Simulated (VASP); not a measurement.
Write the native input for VASP 6.6.1 that does the following.

| Property | Result |
| --- | --- |
| Task | single point |
| Functional | PBE |
| Potentials or basis | VASP PAW PBE potentials, release 64 (B, Hf_pv, Cd) |
| Cutoff | 520 eV |
| k mesh | 3 × 3 × 4 |
| Occupations | methfessel-paxton, width 0.15 eV |
| Spin | no spin polarisation |
| Dipole correction | no |
| Further INCAR settings | ALGO = Normal; EDIFF = 1e-06; NBANDS = 48 |

The structure of HfCdB lies in POSCAR:

```
HfCdB
1.0
    3.4731734600      6.0157128900      0.0000000000
   -3.4731750000      6.0157137800      0.0000000000
    0.0000000000      0.0000000000      3.7208870000
B Hf Cd
3 3 3
Direct
   -0.0154651143      0.0060595781      0.5313053044
    0.3419390094      0.3233593160      0.5285019405
    0.6462492482      0.6525884061      0.5077950499
    0.5939561834      0.4041123332      0.0036472486
    0.4113090224     -0.0085735442     -0.0104604090
   -0.0001763179      0.6021080474      0.0088137587
    0.2938866176      0.6988272115      0.4976001690
    0.6876601043     -0.0012159411      0.4839429416
   -0.0004847338      0.3070618196      0.5006448731
```

The input as run:

INCAR

```
ALGO     = Normal         # electronic algorithm
EDIFF    = 1E-6           # SCF threshold, eV
ENCUT    = 520            # plane-wave cutoff, eV
GGA      = PE             # functional
ISIF     = 2              # what is computed and relaxed
ISMEAR   = 1              # smearing method
LASPH    = T              # aspherical terms in the spheres
LCHARG   = F              # write CHGCAR
LREAL    = F              # projectors in reciprocal space
LWAVE    = F              # write WAVECAR
NBANDS   = 48             # bands
NELM     = 100            # most SCF steps
PREC     = Accurate       # precision mode
SIGMA    = 0.15           # smearing width, eV
```

KPOINTS

```
k-points
0
Gamma
  3 3 4
```

Potentials or basis: VASP PAW PBE potentials, release 64 (B, Hf_pv, Cd).

Launch:

```sh
$ cat potpaw_PBE.64/B/POTCAR potpaw_PBE.64/Hf_pv/POTCAR potpaw_PBE.64/Cd/POTCAR > POTCAR
$ mpirun -np 1 vasp_std > vasp.out
```

It gave:

```
Pressure      : -4.2 GPa
Largest force : 2.490 eV/Å
```

Caveat: the k points lie up to 0.42 Å⁻¹ apart; forces of over 1 eV/Å act on the atoms, so gaps and moduli don't describe the material at rest.

Run time: 2.8 min on 1 thread of Intel(R) Xeon(R) Platinum 8259CL CPU @ 2.50GHz (Skylake/Cascade Lake) (shared host), peak memory 0.34 GiB.
